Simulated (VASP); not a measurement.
Here is a VASP 6.6.1 calculation.

Contents of INCAR:

```
SYSTEM = MgS
PREC     = Accurate       ! precision mode
ENCUT    = 520            ! plane-wave cutoff, eV
EDIFF    = 1E-7           ! SCF threshold, eV
ISMEAR   = 0              ! smearing method
SIGMA    = 0.02           ! smearing width, eV
LREAL    = .False.        ! projectors in reciprocal space
LASPH    = .True.         ! aspherical terms in the spheres
NELM     = 120            ! most SCF steps
ALGO     = Normal         ! electronic algorithm
ISIF     = 2              ! what is computed and relaxed
LWAVE    = .False.        ! write WAVECAR
LCHARG   = .False.        ! write CHGCAR
GGA      = PS             ! functional
IBRION   = 2              ! ionic algorithm
NSW      = 60             ! ionic steps
EDIFFG   = -0.002         ! ionic threshold
GGA_COMPAT= .False.      
NELMIN   = 4
```

File KPOINTS:

```
regular mesh
0
Gamma
  6 6 6
  0 0 0
```

The input POSCAR:

```
MgS
1.0
    0.0000000000      2.8539585523      2.8087473277
    2.8539585523      0.0000000000      2.8087473277
    2.8539585523      2.8539585523      0.0000000000
Mg S
1 1
Direct
    0.0000000000      0.0000000000      0.0000000000
    0.2500000000      0.2500000000      0.2500000000
```

Potentials or basis: VASP PAW PBE potentials, release 64 (Mg, S).

Run with:

```console
$ cat potpaw_PBE.64/Mg/POTCAR potpaw_PBE.64/S/POTCAR > POTCAR
$ mpirun -np 1 vasp_std > vasp.out
```

(1) What does it give for the band gap on the k mesh?

Results:

(1) 3.23 eV.

Caveat: the cell differs from its parent crystal (strained cell).

Time and hardware: the PBEsol relaxation behind this (2 atoms in its input) took 29 s (wall time) on one MPI rank of Intel Xeon 8481C. The host was shared with other jobs, which can slow a run.
